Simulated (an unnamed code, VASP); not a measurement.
# Two plane-wave programs on WSe2

```
CELL_PARAMETERS angstrom
3.27904 0.00000 0.00000
-1.63952 2.83973 0.00000
0.00000 0.00000 12.78623
ATOMIC_POSITIONS crystal
W 0.33333 0.66667 0.25000
W 0.66667 0.33333 0.75000
Se 0.33333 0.66667 0.61827
Se 0.66667 0.33333 0.11827
Se 0.33333 0.66667 0.88173
Se 0.66667 0.33333 0.38173
```

Alike in both runs: functional PBE; dispersion D3(BJ); k mesh 15 × 15 × 4; occupations gaussian, width 0.02 eV; no spin polarisation.

The unnamed code relaxed the structure, and its values are those at the end. VASP's run is a single point on that final structure, the one shown.

```csv
,VASP,unnamed code
version,VASP 6.6.1,unnamed code
potentials or method,"VASP PAW PBE potentials, release 64 (W_sv, Se)","scalar-relativistic, plane waves, PAW"
plane-wave cutoff (eV),520,420
valence electrons in the cell,52,92
```

|  | VASP | unnamed code | unnamed code less VASP |
| --- | --- | --- | --- |
| gap on the k mesh at the Fermi level (eV) | 0.91 | 0.92 | +0.006 |
| least direct gap on the mesh (eV) | 1.56 | 1.57 | +0.003 |
| pressure (GPa) | 0.3 | 0.0 | -0.32 |
| rms of the force components (eV/Å) | 0.022 | 0.001 | -0.0213 |

VASP's potentials hold 52 valence electrons a cell and the unnamed code's 92, so a difference there can come from the potentials and not from the codes.

Spin-orbit coupling is off throughout.

Cost of the runs:

|  | unnamed code | VASP |
| --- | --- | --- |
| wall time | 73 s | not given |
| run on | 2 threads | 1 core |
| processor | Arm Neoverse V2 | Intel Xeon Platinum 8259CL (Skylake/Cascade Lake) |
| launch command | `dft run input.yaml --threads 2 --pin off --max-ram 5120MiB --backend cpu --events-out ev --progress --plain --runs-dir out` | `mpirun -np 1 vasp_std > vasp.out` |

Each time is that of a single run on a host shared with other jobs, which can slow it. The unnamed code's time covers its whole relaxation, of 6 steps. The unnamed code was a development build. These times show the scale of the cost.
